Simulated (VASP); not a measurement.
# Cu in VASP: notebook

Runs on Cu. Level: PBEsol. Tasks: single point.

Everything below comes from runs of VASP 6.6.1. Logs are shortened: lines on timing, memory, paths and dates and some standing lists are left out, and cuts for length are marked.

**1. The cell of the first run**

The cell holds a slab with vacuum, 6 atoms: a = 2.295 Å, b = 2.295 Å, c = 25.552 Å, α = 90.00°, β = 90.00°, γ = 120.00°.

**2. Single point, PBEsol (strain -0.080 along x and y, +0.040 along z)**

INCAR

```
PREC = Accurate
ENCUT = 520
EDIFF = 1E-6
ISMEAR = 0
SIGMA = 0.15
LREAL = F
LASPH = T
NELM = 100
ALGO = Fast
ISIF = 2
LWAVE = F
LCHARG = F
GGA = PS
NBANDS = 42
```

KPOINTS

```
Automatic mesh
0
Gamma
  24 24 2
```

POSCAR

```
Cu
1.0
    2.2951251521      0.0000000000      0.0000000000
   -1.1475625760      1.9876366866      0.0000000000
    0.0000000000      0.0000000000     25.5522372222
Cu
6
Direct
    0.0000000000      0.0000000000      0.3738265934
    0.6666666667      0.3333333333      0.2899969346
    0.3333333333      0.6666666667      0.4579262698
    0.0000000000      0.0000000000      0.6261734066
    0.6666666667      0.3333333333      0.5420737302
    0.3333333333      0.6666666667      0.7100030654
```

Potentials or basis: VASP PAW PBE potentials, release 64 (Cu).

The run is started by

```console
> cat potpaw_PBE.64/Cu/POTCAR > POTCAR
> mpirun -np 1 vasp_std > vasp.out
```

OUTCAR:

```text
PREC = Accurate
   ENCUT = 520
   EDIFF = 1E-6
   ISMEAR = 0
   LREAL = F
   LASPH = T
   NELM = 100
   ISIF = 2
   GGA = PS

 ion  position               nearest neighbor table
   1  0.000  0.000  0.374-   2 2.52   2 2.52   2 2.52   3 2.52   3 2.52   3 2.52
   2  0.667  0.333  0.290-   1 2.52   1 2.52   1 2.52
   3  0.333  0.667  0.458-   1 2.52   1 2.52   1 2.52   5 2.53   5 2.53   5 2.53
   4  0.000  0.000  0.626-   6 2.52   6 2.52   6 2.52   5 2.52   5 2.52   5 2.52
   5  0.667  0.333  0.542-   4 2.52   4 2.52   4 2.52   3 2.53   3 2.53   3 2.53
   6  0.333  0.667  0.710-   4 2.52   4 2.52   4 2.52

  LATTYP: Found a hexagonal cell.
 ALAT       =     2.2951251521
 C/A-ratio  =    11.1332653031

  Lattice vectors:

 A1 = (   2.2951251521,   0.0000000000,   0.0000000000)
 A2 = (  -1.1475625760,   1.9876366866,   0.0000000000)
 A3 = (   0.0000000000,   0.0000000000,  25.5522372222)

Analysis of symmetry for initial positions (statically):
=====================================================================
 Subroutine PRICEL returns:
 Original cell was already a primitive cell.

 Routine SETGRP: Setting up the symmetry group for a
 hexagonal supercell.

 Subroutine GETGRP returns: Found 12 space group operations
 (whereof 12 operations were pure point group operations)
 out of a pool of 24 trial point group operations.

The static configuration has the point symmetry D_3d.

Analysis of symmetry for dynamics (positions and initial velocities):
=====================================================================
 Subroutine PRICEL returns:
 Original cell was already a primitive cell.

 Routine SETGRP: Setting up the symmetry group for a
 hexagonal supercell.

 Subroutine GETGRP returns: Found 12 space group operations
 (whereof 12 operations were pure point group operations)
 out of a pool of 24 trial point group operations.

The dynamic configuration has the point symmetry D_3d.

 Subroutine INISYM returns: Found 12 space group operations
 (whereof 12 operations are pure point group operations),
 and found     1 'primitive' translations

----------------------------------------------------------------------------------------

                                     Primitive cell

  volume of cell :     116.5661

  direct lattice vectors                    reciprocal lattice vectors
[... 98 lines left out ...]
   NSW    =      0    number of steps for IOM
   IBRION =     -1    ionic relax: 0-MD 1-quasi-New 2-CG
   NFREE  =      0    steps in history (QN), initial steepest desc. (CG)
   ISIF   =      2    stress and relaxation
   ISYM   =      2    0-nonsym 1-usesym 2-fastsym
   POTIM  = 0.5000    time-step for ionic-motion
   TEBEG  =    0.0;   TEEND  =   0.0 temperature during run
   PSTRESS=    0.0 pullay stress
   NELECT =      66.0000    total number of electrons
   NUPDOWN=      -1.0000    fix difference up-down
   EMIN   =  10.00;   EMAX   =-10.00  energy-range for DOS
   EFERMI =   0.00;   METHOD = LEGACY
   ISMEAR =     0;   SIGMA  =   0.15  broadening in eV -4-tet -1-fermi 0-gaus
   EFERMI_NEDOS =   21; number of points for ismear=-14 and -15
   IALGO  =     68    algorithm
   IMIX   =      4    mixing-type and parameters
     AMIX     =   0.40;   BMIX     =  1.00
     AMIX_MAG =   1.60;   BMIX_MAG =  1.00
  volume/ion in A,a.u.               =      19.43       131.10
  Fermi-wavevector in a.u.,A,eV,Ry     =   1.354354  2.559357 24.956805  1.834273
  Thomas-Fermi vector in A             =   2.481532
   LORBIT       =      0    0 simple, 1 ext, 2 COOP (PROOUT), +10 PAW based schemes
   GGA     = PS    functional components
   LHFCALC =     F    Hartree Fock is set to
   AEXX    =    0.0000 exact exchange contribution
   IVDW    =     0    specifies the selected vdW correction
   LEPSILON=     F    determine dielectric tensor
   LRPA    =     F    only Hartree local field effects (RPA)
 non-spin polarized calculation
 RMM-DIIS sequential band-by-band and
 Gauss-broadening in eV      SIGMA  =   0.15
  energy-cutoff  :      520.00
  volume of cell :      116.57
 maximum number of plane-waves:      3214
 NGX is ok and might be reduce to    18

 number of electron      66.0000007 magnetization

 Free energy of the ion-electron system (eV)
  ---------------------------------------------------
  ext. energy  EPLUGINS =         0.00000000
  ---------------------------------------------------
  free energy    TOTEN  =       -23.35572135 eV

  energy without entropy =      -23.33295467  energy(sigma->0) =      -23.34433801

 E-fermi :   2.5204     XC(G=0):  -7.7957

 val. band max:        2.5059171610   @ k =   0.4167   0.0417   0.0000
 cond. band min:       2.5331747382   @ k =   0.3333   0.0833   0.0000
 fundamental gap:      0.0272575772
 Fermi energy:         2.5203830426

 k-point     1 :       0.0000    0.0000    0.0000
  band No.  band energies     occupation
      1      -8.2730      2.00000
      2      -7.6455      2.00000
      3      -6.6875      2.00000
      4      -5.5669      2.00000
      5      -4.6370      2.00000
      6      -4.2816      2.00000
[... 1069 lines left out ...]
     41      10.8650      0.00000
     42      11.7008      0.00000

 [... further k-points ...]

------------------------ aborting loop because EDIFF is reached ----------------------------------------

  FORCE on cell =-STRESS in cart. coord.  units (eV):
  Direction    XX          YY          ZZ          XY          YZ          ZX
  --------------------------------------------------------------------------------------
  -------------------------------------------------------------------------------------
  Total       19.0820055     19.0820055      2.4440073      0.0000000     -0.0000000      0.0000000
  in kB      262.2782588    262.2782588     33.5923798      0.0000000     -0.0000000      0.0000000
  external PRESSURE =     186.0496325 kB  Pullay stress =       0.0000000 kB

 VOLUME and BASIS-vectors are now :
 -----------------------------------------------------------------------------
  energy-cutoff  :      520.00
  volume of cell :      116.57
      direct lattice vectors                 reciprocal lattice vectors
     2.295125152  0.000000000  0.000000000     0.435706087  0.251555027  0.000000000
    -1.147562576  1.987636687  0.000000000     0.000000000  0.503110054  0.000000000
     0.000000000  0.000000000 25.552237222     0.000000000  0.000000000  0.039135516

 POSITION                                       TOTAL-FORCE (eV/Angst)
 -----------------------------------------------------------------------------------
      0.00000      0.00000      9.55211        -0.000000      0.000000      0.068424
      1.14756      0.66255      7.41007        -0.000000      0.000000     -0.270141
     -0.00000      1.32509     11.70104        -0.000000      0.000000     -0.012706
      0.00000      0.00000     16.00013         0.000000      0.000000     -0.068424
      1.14756      0.66255     13.85120         0.000000     -0.000000      0.012706
     -0.00000      1.32509     18.14217         0.000000      0.000000      0.270141
 -----------------------------------------------------------------------------------
    total drift:                                0.000000      0.000000      0.000000

  FREE ENERGIE OF THE ION-ELECTRON SYSTEM (eV)
  ---------------------------------------------------
  free  energy   TOTEN  =       -23.3557213497 eV

  energy  without entropy=      -23.3329546693  energy(sigma->0) =      -23.34433801
```

OSZICAR:

```text
N       E                     dE             d eps       ncg     rms          rms(c)
DAV:   1     0.614286765876E+03    0.61429E+03   -0.30175E+04 10296   0.247E+03
DAV:   2     0.504232346921E+02   -0.56386E+03   -0.54289E+03 10248   0.450E+02
DAV:   3    -0.268710129914E+02   -0.77294E+02   -0.72661E+02 10494   0.217E+02
[... 15 lines left out ...]
RMM:  19    -0.233556986242E+02   -0.23877E-04   -0.60456E-06 10152   0.260E-02    0.334E-03
RMM:  20    -0.233557065381E+02   -0.79139E-05   -0.21894E-06  7688   0.118E-02    0.129E-03
RMM:  21    -0.233557141749E+02   -0.76369E-05   -0.88019E-07  7078   0.103E-02    0.233E-03
RMM:  22    -0.233557208703E+02   -0.66954E-05   -0.88100E-07  7236   0.942E-03    0.517E-04
RMM:  23    -0.233557213497E+02   -0.47939E-06   -0.15054E-07  6716   0.401E-03
   1 F= -.23355721E+02 E0= -.23344338E+02  d E =-.227667E-01
```

stdout:

```text
POSCAR found type information on POSCAR Cu
 POSCAR found :  1 types and       6 ions
 scaLAPACK will be used
 -----------------------------------------------------------------------------
|                                                                             |
|                                                                             |
|     You enforced a specific xc type in the INCAR file but a different       |
|     I HOPE YOU KNOW WHAT YOU ARE DOING!                                     |
|                                                                             |
 -----------------------------------------------------------------------------

 LDA part: xc-table for (Slater+PW92), standard interpolation
 POSCAR, INCAR and KPOINTS ok, starting setup
 FFT: planning ... GRIDC
 FFT: planning ... GRID_SOFT
 FFT: planning ... GRID
 WAVECAR not read
 entering main loop
```

It used 750 s of CPU time on 1 thread of Intel Xeon 8259CL, with other jobs on the host.

What came out:

```
Free energy            : -23.3557 eV
Largest force          : 0.270 eV/Å
Band gap on the k mesh : zero (bands 33 and 34 overlap by 6.69 eV)
```

Forces on the atoms (eV/Å):
```
Cu   0.000  0.000  0.068
Cu   0.000  0.000 -0.270
Cu   0.000  0.000 -0.013
Cu   0.000  0.000 -0.068
Cu   0.000  0.000  0.013
Cu   0.000  0.000  0.270
```

Caveat: the cell differs from its parent crystal (strain -0.080 along x and y, +0.040 along z); there is no dipole correction, which matters where the two faces differ; the PAW data sets were made with another functional, which shifts forces and pressure a little.

**3. Single point, PBEsol (strain -0.080 along x and y, +0.080 along z)**

INCAR

```
  PREC = Accurate
  ENCUT = 520
  EDIFF = 1E-6
  ISMEAR = 0
  SIGMA = 0.15
  LREAL = F
  LASPH = T
  NELM = 80
  ALGO = Fast
  ISIF = 2
  LWAVE = F
  LCHARG = F
  GGA = PS
  NBANDS = 42
```

KPOINTS

```
regular mesh
0
Gamma
  24 24 2
```

Edit POSCAR of step 2 so:

```diff
@@ -4,3 +4,3 @@
    -1.1475625760      1.9876366866      0.0000000000
-    0.0000000000      0.0000000000     25.5522372222
+    0.0000000000      0.0000000000     26.5350155769
 Cu
```

Potentials or basis: VASP PAW PBE potentials, release 64 (Cu).

The run is started by

```console
> cat potpaw_PBE.64/Cu/POTCAR > POTCAR
> mpirun -np 1 vasp_std > vasp.out
```

Run time: 19 min. Hardware: 1 thread of Intel Xeon 8259CL, shared host; peak memory 0.54 GiB.

It converged, with:

| Item | Value |
| --- | --- |
| Free energy | -23.3755 eV |
| Largest force | 0.104 eV/Å |
| Band gap on the k mesh | zero (bands 33 and 34 overlap by 6.82 eV) |

Forces in eV/Å, atoms in the order of the input:
```
Cu   0.000  0.000  0.104
Cu   0.000  0.000  0.055
Cu   0.000  0.000 -0.013
Cu   0.000  0.000 -0.104
Cu   0.000  0.000  0.013
Cu   0.000  0.000 -0.055
```

Levels at points of the mesh, in eV from the Fermi level:
| k point | band 31 | band 32 | band 33 | band 34 | band 35 | band 36 |
| --- | --- | --- | --- | --- | --- | --- |
| (0.00, 0.00, 0.00) | -2.01 | -1.80 | -1.80 | -1.80 | -1.80 | -1.75 |
| (0.50, 0.00, 0.00) | -0.42 | 0.40 | 1.14 | 1.49 | 1.69 | 1.75 |
| (0.00, 0.00, 0.50) | -2.01 | -1.80 | -1.80 | -1.80 | -1.80 | -1.75 |
| (0.50, 0.00, 0.50) | -0.42 | 0.40 | 1.14 | 1.49 | 1.69 | 1.75 |

Caveat: the cell differs from its parent crystal (strain -0.080 along x and y, +0.080 along z); there is no dipole correction, which matters where the two faces differ; the PAW data sets were made with another functional, which shifts forces and pressure a little.

The gap in the log of VASP goes by the Fermi energy; the results here count the filled bands.